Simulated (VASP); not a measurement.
# BaZrO3 (Pm-3m) in VASP: single point with PBE

Aim: the single point of BaZrO3 with PBE.

All numbers are computed with VASP 6.6.1; they aren't measurements. Logs are shortened: lines on timing, memory, paths and dates and some standing lists are left out, and cuts for length are marked.

## 1. The cell of the first run

Symmetry: Pm-3m, No. 221, cubic system. Conventional cell: a = 4.227 Å, b = 4.227 Å, c = 4.227 Å, α = 90.00°, β = 90.00°, γ = 90.00°. Ba (site symmetry m-3m) has 12 O at 2.99 Å and 8 Zr at 3.66 Å within 3.9 Å. Within 2.8 Å of Zr (site symmetry m-3m) lie 6 O at 2.11 Å. Within 2.8 Å of O (site symmetry 4/mmm) lie 2 Zr at 2.11 Å.

## 2. Single point, PBE

INCAR reads:

```
SYSTEM = BaZrO3
  PREC = Accurate
  ENCUT = 600
  EDIFF = 1E-6
  ISMEAR = 0
  SIGMA = 0.02
  LREAL = .FALSE.
  LASPH = .TRUE.
  NELM = 120
  ALGO = Normal
  ISIF = 2
  LWAVE = .FALSE.
  LCHARG = .FALSE.
  GGA = PE
  NBANDS = 28
  GGA_COMPAT = .FALSE.
```

KPOINTS reads:

```
Automatic mesh
0
G
  6 6 6
  0 0 0
```

POSCAR reads:

```
BaZrO3
1.0
    4.2272125055      0.0000000000      0.0000000000
    0.0000000000      4.2272125055      0.0000000000
    0.0000000000      0.0000000000      4.2272125055
Ba Zr O
1 1 3
Direct
    0.0000000000      0.0000000000      0.0000000000
    0.5000000000      0.5000000000      0.5000000000
    0.5000000000      0.5000000000      0.0000000000
    0.0000000000      0.5000000000      0.5000000000
    0.5000000000      0.0000000000      0.5000000000
```

Potentials or basis: VASP PAW PBE potentials, release 64 (Ba_sv, Zr_sv, O).

On the command line:

```console
$ cat potpaw_PBE.64/Ba_sv/POTCAR potpaw_PBE.64/Zr_sv/POTCAR potpaw_PBE.64/O/POTCAR > POTCAR
$ mpirun -np 1 vasp_std > vasp.out
```

OUTCAR:

```text
SYSTEM = BaZrO3
   PREC = Accurate
   ENCUT = 600
   EDIFF = 1E-6
   ISMEAR = 0
   LREAL = .FALSE.
   LASPH = .TRUE.
   NELM = 120
   ISIF = 2
   GGA = PE

 ion  position               nearest neighbor table
   1  0.000  0.000  0.000-   3 2.99   4 2.99   5 2.99   4 2.99   5 2.99   3 2.99   4 2.99   4 2.99
                             3 2.99   5 2.99   5 2.99   3 2.99   2 3.66   2 3.66   2 3.66   2 3.66
   2  0.500  0.500  0.500-   3 2.11   4 2.11   5 2.11   3 2.11   5 2.11   4 2.11   1 3.66   1 3.66
                             1 3.66   1 3.66   1 3.66   1 3.66   1 3.66   1 3.66
   3  0.500  0.500  0.000-   2 2.11   2 2.11   1 2.99   1 2.99   1 2.99   1 2.99
   4  0.000  0.500  0.500-   2 2.11   2 2.11   1 2.99   1 2.99   1 2.99   1 2.99
   5  0.500  0.000  0.500-   2 2.11   2 2.11   1 2.99   1 2.99   1 2.99   1 2.99

  LATTYP: Found a simple cubic cell.
 ALAT       =     4.2272125055

  Lattice vectors:

 A1 = (   4.2272125055,   0.0000000000,   0.0000000000)
 A2 = (   0.0000000000,   4.2272125055,   0.0000000000)
 A3 = (   0.0000000000,   0.0000000000,   4.2272125055)

Analysis of symmetry for initial positions (statically):
=====================================================================
 Subroutine PRICEL returns:
 Original cell was already a primitive cell.

 Routine SETGRP: Setting up the symmetry group for a
 simple cubic supercell.

 Subroutine GETGRP returns: Found 48 space group operations
 (whereof 48 operations were pure point group operations)
 out of a pool of 48 trial point group operations.

The static configuration has the point symmetry O_h .

Analysis of symmetry for dynamics (positions and initial velocities):
=====================================================================
 Subroutine PRICEL returns:
 Original cell was already a primitive cell.

 Routine SETGRP: Setting up the symmetry group for a
 simple cubic supercell.

 Subroutine GETGRP returns: Found 48 space group operations
 (whereof 48 operations were pure point group operations)
 out of a pool of 48 trial point group operations.

The dynamic configuration has the point symmetry O_h .

 Subroutine INISYM returns: Found 48 space group operations
 (whereof 48 operations are pure point group operations),
 and found     1 'primitive' translations

----------------------------------------------------------------------------------------

                                     Primitive cell

  volume of cell :      75.5374

  direct lattice vectors                    reciprocal lattice vectors
     4.227212505  0.000000000  0.000000000     0.236562510  0.000000000  0.000000000
     0.000000000  4.227212505  0.000000000     0.000000000  0.236562510  0.000000000
     0.000000000  0.000000000  4.227212505     0.000000000  0.000000000  0.236562510

  length of vectors
     4.227212505  4.227212505  4.227212505     0.236562510  0.236562510  0.236562510

  position of ions in fractional coordinates (direct lattice)
     0.000000000  0.000000000  0.000000000
     0.500000000  0.500000000  0.500000000
     0.500000000  0.500000000  0.000000000
     0.000000000  0.500000000  0.500000000
     0.500000000  0.000000000  0.500000000

  ion indices of the primitive-cell ions
   primitive index   ion index
                 1           1
                 2           2
                 3           3
                 4           4
                 5           5

----------------------------------------------------------------------------------------

 KPOINTS: Automatic mesh

Automatic generation of k-mesh.
 Grid dimensions read from file:
 generate k-points for:    6    6    6

 Generating k-lattice:

  Cartesian coordinates                     Fractional coordinates (reciprocal lattice)
     0.039427085  0.000000000  0.000000000     0.166666667  0.000000000  0.000000000
     0.000000000  0.039427085  0.000000000     0.000000000  0.166666667  0.000000000
     0.000000000  0.000000000  0.039427085     0.000000000  0.000000000  0.166666667

  Length of vectors
     0.039427085  0.039427085  0.039427085

  Shift w.r.t. Gamma in fractional coordinates (k-lattice)
     0.000000000  0.000000000  0.000000000

 Subroutine IBZKPT returns following result:
 ===========================================

 Found     20 irreducible k-points:

 Following reciprocal coordinates:
            Coordinates               Weight
  0.000000  0.000000  0.000000      1.000000
  0.166667  0.000000  0.000000      6.000000
  0.333333  0.000000  0.000000      6.000000
  0.500000  0.000000  0.000000      3.000000
  0.166667  0.166667  0.000000     12.000000
  0.333333  0.166667  0.000000     24.000000
[... 12 lines left out ...]
  0.500000  0.500000  0.333333      6.000000
  0.500000  0.500000  0.500000      1.000000
   k-points           NKPTS =     20   k-points in BZ     NKDIM =     20   number of bands    NBANDS=     28
   number of dos      NEDOS =    301   number of ions     NIONS =      5
   total plane-waves  NPLWV =  46656
   dimension x,y,z NGX =    36 NGY =   36 NGZ =   36
   dimension x,y,z NGXF=    72 NGYF=   72 NGZF=   72
   ions per type =               1   1   3
   NGX,Y,Z   is equivalent  to a cutoff of  14.16, 14.16, 14.16 a.u.
   NGXF,Y,Z  is equivalent  to a cutoff of  28.32, 28.32, 28.32 a.u.
 SYSTEM =  BaZrO3
   PREC   = accura    normal or accurate (medium, high low for compatibility)
   ISTART =      0    job   : 0-new  1-cont  2-samecut
   ICHARG =      2    charge: 1-file 2-atom 10-const
   ISPIN  =      1    spin polarized calculation?
   LNONCOLLINEAR =      F non collinear calculations
   LSORBIT =      F    spin-orbit coupling
   LASPH  =      T    aspherical Exc in radial PAW
   ENCUT  =  600.0 eV  44.10 Ry    6.64 a.u.   8.44  8.44  8.44*2*pi/ulx,y,z
   NELM   =    120;   NELMIN=  2; NELMDL= -5     # of ELM steps
   EDIFF  = 0.1E-05   stopping-criterion for ELM
   LREAL  =      F    real-space projection
   EDIFFG = 0.1E-04   stopping-criterion for IOM
   NSW    =      0    number of steps for IOM
   IBRION =     -1    ionic relax: 0-MD 1-quasi-New 2-CG
   NFREE  =      0    steps in history (QN), initial steepest desc. (CG)
   ISIF   =      2    stress and relaxation
   ISYM   =      2    0-nonsym 1-usesym 2-fastsym
   POTIM  = 0.5000    time-step for ionic-motion
   TEBEG  =    0.0;   TEEND  =   0.0 temperature during run
   PSTRESS=    0.0 pullay stress
   NELECT =      40.0000    total number of electrons
   NUPDOWN=      -1.0000    fix difference up-down
   EMIN   =  10.00;   EMAX   =-10.00  energy-range for DOS
   EFERMI =   0.00;   METHOD = LEGACY
   ISMEAR =     0;   SIGMA  =   0.02  broadening in eV -4-tet -1-fermi 0-gaus
   EFERMI_NEDOS =   21; number of points for ismear=-14 and -15
   IALGO  =     38    algorithm
   IMIX   =      4    mixing-type and parameters
     AMIX     =   0.40;   BMIX     =  1.00
     AMIX_MAG =   1.60;   BMIX_MAG =  1.00
  volume/ion in A,a.u.               =      15.11       101.95
  Fermi-wavevector in a.u.,A,eV,Ry     =   1.324466  2.502877 23.867471  1.754210
  Thomas-Fermi vector in A             =   2.453998
   LORBIT       =      0    0 simple, 1 ext, 2 COOP (PROOUT), +10 PAW based schemes
   GGA     = PE    functional components
   LHFCALC =     F    Hartree Fock is set to
   AEXX    =    0.0000 exact exchange contribution
   IVDW    =     0    specifies the selected vdW correction
   LEPSILON=     F    determine dielectric tensor
   LRPA    =     F    only Hartree local field effects (RPA)
 non-spin polarized calculation
 Gauss-broadening in eV      SIGMA  =   0.02
  energy-cutoff  :      600.00
  volume of cell :       75.54
 maximum number of plane-waves:      2560
 NGX is ok and might be reduce to    36
   NGX = 17   NGY = 17   NGZ = 17

 number of electron      40.0000022 magnetization

 Free energy of the ion-electron system (eV)
  ---------------------------------------------------
  ext. energy  EPLUGINS =         0.00000000
  ---------------------------------------------------
  free energy    TOTEN  =       -41.73101571 eV

  energy without entropy =      -41.73101571  energy(sigma->0) =      -41.73101571

 E-fermi :   3.7982     XC(G=0): -10.6424

 val. band max:        3.6073431959   @ k =   0.5000   0.5000   0.5000
 cond. band min:       6.7405379218   @ k =   0.0000   0.0000   0.0000
 fundamental gap:      3.1331947259
 Fermi energy:         3.7981973041

 k-point     1 :       0.0000    0.0000    0.0000
  band No.  band energies     occupation
      1     -43.5717      2.00000
      2     -21.7869      2.00000
      3     -21.6991      2.00000
      4     -21.6991      2.00000
      5     -21.6991      2.00000
      6     -12.7192      2.00000
[... 20 lines left out ...]
     27      10.7869      0.00000
     28      10.7869      0.00000

 k-point     2 :       0.1667    0.0000    0.0000
  band No.  band energies     occupation
      1     -43.5710      2.00000
      2     -21.8704      2.00000
      3     -21.6976      2.00000
      4     -21.6976      2.00000
      5     -21.6585      2.00000
      6     -12.7189      2.00000
[... 20 lines left out ...]
     27      10.7874      0.00000
     28      11.6178      0.00000

 k-point     3 :       0.3333    0.0000    0.0000
  band No.  band energies     occupation
      1     -43.5696      2.00000
      2     -21.9937      2.00000
      3     -21.6946      2.00000
      4     -21.6946      2.00000
      5     -21.6170      2.00000
      6     -12.8078      2.00000
[... 20 lines left out ...]
     27      11.0938      0.00000
     28      11.1894      0.00000

 k-point     4 :       0.5000    0.0000    0.0000
  band No.  band energies     occupation
      1     -43.5688      2.00000
      2     -22.0490      2.00000
      3     -21.6931      2.00000
      4     -21.6931      2.00000
      5     -21.6006      2.00000
      6     -12.8605      2.00000
[... 20 lines left out ...]
     27      10.8156      0.00000
     28      11.9599      0.00000

 k-point     5 :       0.1667    0.1667    0.0000
  band No.  band energies     occupation
      1     -43.5703      2.00000
      2     -21.8873      2.00000
      3     -21.7544      2.00000
      4     -21.6961      2.00000
      5     -21.6282      2.00000
      6     -12.6690      2.00000
[... 20 lines left out ...]
     27      11.2163      0.00000
     28      11.5805      0.00000

 k-point     6 :       0.3333    0.1667    0.0000
  band No.  band energies     occupation
      1     -43.5689      2.00000
      2     -21.9719      2.00000
      3     -21.7624      2.00000
      4     -21.6932      2.00000
      5     -21.6182      2.00000
      6     -12.7013      2.00000
[... 339 lines left out ...]
      5     -21.6650      2.00000
      6     -11.9847      2.00000
[... 20 lines left out ...]
     27      11.7555      0.00000
     28      11.7555      0.00000

 k-point    18 :       0.5000    0.3333    0.3333
  band No.  band energies     occupation
      1     -43.5646      2.00000
      2     -21.9203      2.00000
      3     -21.8553      2.00000
      4     -21.8537      2.00000
      5     -21.6773      2.00000
      6     -11.9276      2.00000
[... 20 lines left out ...]
     27      11.7146      0.00000
     28      12.3849      0.00000

 k-point    19 :       0.5000    0.5000    0.3333
  band No.  band energies     occupation
      1     -43.5639      2.00000
      2     -21.9070      2.00000
      3     -21.9070      2.00000
      4     -21.8526      2.00000
      5     -21.6810      2.00000
      6     -11.8369      2.00000
[... 20 lines left out ...]
     27      11.9691      0.00000
     28      12.7003      0.00000

 k-point    20 :       0.5000    0.5000    0.5000
  band No.  band energies     occupation
      1     -43.5632      2.00000
      2     -21.9050      2.00000
      3     -21.9050      2.00000
      4     -21.9050      2.00000
      5     -21.6729      2.00000
      6     -11.5784      2.00000
[... 20 lines left out ...]
     27      12.5844      0.00000
     28      12.5844      0.00000

------------------------ aborting loop because EDIFF is reached ----------------------------------------

  FORCE on cell =-STRESS in cart. coord.  units (eV):
  Direction    XX          YY          ZZ          XY          YZ          ZX
  --------------------------------------------------------------------------------------
  -------------------------------------------------------------------------------------
  Total        0.3711380      0.3711380      0.3711380     -0.0000000      0.0000000     -0.0000000
  in kB        7.8719771      7.8719771      7.8719771     -0.0000000      0.0000000     -0.0000000
  external PRESSURE =       7.8719771 kB  Pullay stress =       0.0000000 kB

 VOLUME and BASIS-vectors are now :
 -----------------------------------------------------------------------------
  energy-cutoff  :      600.00
  volume of cell :       75.54
      direct lattice vectors                 reciprocal lattice vectors
     4.227212505  0.000000000  0.000000000     0.236562510  0.000000000  0.000000000
     0.000000000  4.227212505  0.000000000     0.000000000  0.236562510  0.000000000
     0.000000000  0.000000000  4.227212505     0.000000000  0.000000000  0.236562510

 POSITION                                       TOTAL-FORCE (eV/Angst)
 -----------------------------------------------------------------------------------
      0.00000      0.00000      0.00000         0.000000      0.000000      0.000000
      2.11361      2.11361      2.11361         0.000000      0.000000      0.000000
      2.11361      2.11361      0.00000         0.000000      0.000000      0.000000
      0.00000      2.11361      2.11361         0.000000      0.000000      0.000000
      2.11361      0.00000      2.11361         0.000000      0.000000      0.000000
 -----------------------------------------------------------------------------------
    total drift:                                0.000000      0.000000      0.000000

  FREE ENERGIE OF THE ION-ELECTRON SYSTEM (eV)
  ---------------------------------------------------
  free  energy   TOTEN  =       -41.7310157087 eV

  energy  without entropy=      -41.7310157087  energy(sigma->0) =      -41.73101571
```

Run time: 24 s. Hardware: 1 thread of Intel Xeon 8481C, shared host; peak memory 0.23 GiB.

Results:

```yaml
Free_energy: -41.7310 eV
Pressure: 0.8 GPa
Band_gap_on_the_k_mesh: 3.13 eV (least direct gap 3.38 eV)
```

Levels at points of the mesh, in eV from the valence-band top:
```
           k point  band 18  band 19  band 20  band 21  band 22  band 23
(0.00, 0.00, 0.00)    -0.25    -0.25    -0.25     3.13     3.13     3.13
(0.50, 0.00, 0.00)    -1.61    -0.49    -0.49     3.55     5.54     5.54
(0.50, 0.50, 0.00)    -0.93    -0.85    -0.07     5.52     5.52     6.31
(0.50, 0.50, 0.50)     0.00     0.00     0.00     5.88     5.88     5.88
```

Caveat: spin-orbit coupling is left out, which moves the levels of the heavy elements.
